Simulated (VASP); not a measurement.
Runs of VASP 6.6.1 on CaS (Oldhamite). The structure is that of space group Fm-3m (No. 225), or close to it. The cells are those of the table. 

| level | potentials or basis | cell | smearing | gap on the mesh (eV) | pressure (GPa) |
| --- | --- | --- | --- | --- | --- |
| PBE | VASP PAW PBE potentials, release 64 (Ca_sv, S) | a = 4.047 Å, angles 60.0°, 2 atoms | fermi-dirac 0.05 eV | (b) | -0.2 |
| revPBE+D3(BJ) | VASP PAW PBE potentials, release 64 (Ca_sv, S) | a = 4.021 Å, angles 60.0°, 2 atoms | gaussian 0.05 eV | (a) | -2.0 |
| PBE | VASP PAW PBE potentials, release 64 (Ca_sv, S) | a = 4.021 Å, angles 60.0°, 2 atoms | fermi-dirac 0.05 eV | 2.35 | 1.0 |
| RPBE | VASP PAW PBE potentials, release 64 (Ca_sv, S) | a = 4.021 Å, angles 60.0°, 2 atoms | gaussian 0.02 eV | 2.47 | 3.2 |
| LDA | VASP PAW LDA potentials, release 64 (Ca_sv, S) | a = 4.021 Å, angles 60.0°, 2 atoms | gaussian 0.02 eV | 2.13 | -3.6 |
| PBE | VASP PAW PBE potentials, release 64 (Ca_sv, S) | a = 3.966 Å, angles 60.0°, 2 atoms | fermi-dirac 0.05 eV | 2.25 | 3.7 |

Alike in all rows: task single point; no spin polarisation; k mesh 8 × 8 × 8; cutoff (eV) 500.

**Question.** Fill in the values left out.

**Answer.** (a) 2.44; (b) 2.39.

Caveats: the PAW data sets were made with another functional, which shifts forces and pressure a little (some runs).

A k mesh can miss the band edges.

Wall-clock times with 2 atoms in the input: PBE single point (3 runs), 9.3 to 9.4 s each; LDA single point, 34 s; RPBE single point, 34 s; revPBE+D3(BJ) single point, 41 s. They ran on one MPI rank of Intel Xeon 6975P-C (Granite Rapids) or Intel Xeon 8259CL. Launch command: `mpirun -np 1 vasp_std > vasp.out`. This isn't a like-for-like benchmark. The hosts were shared with other jobs.
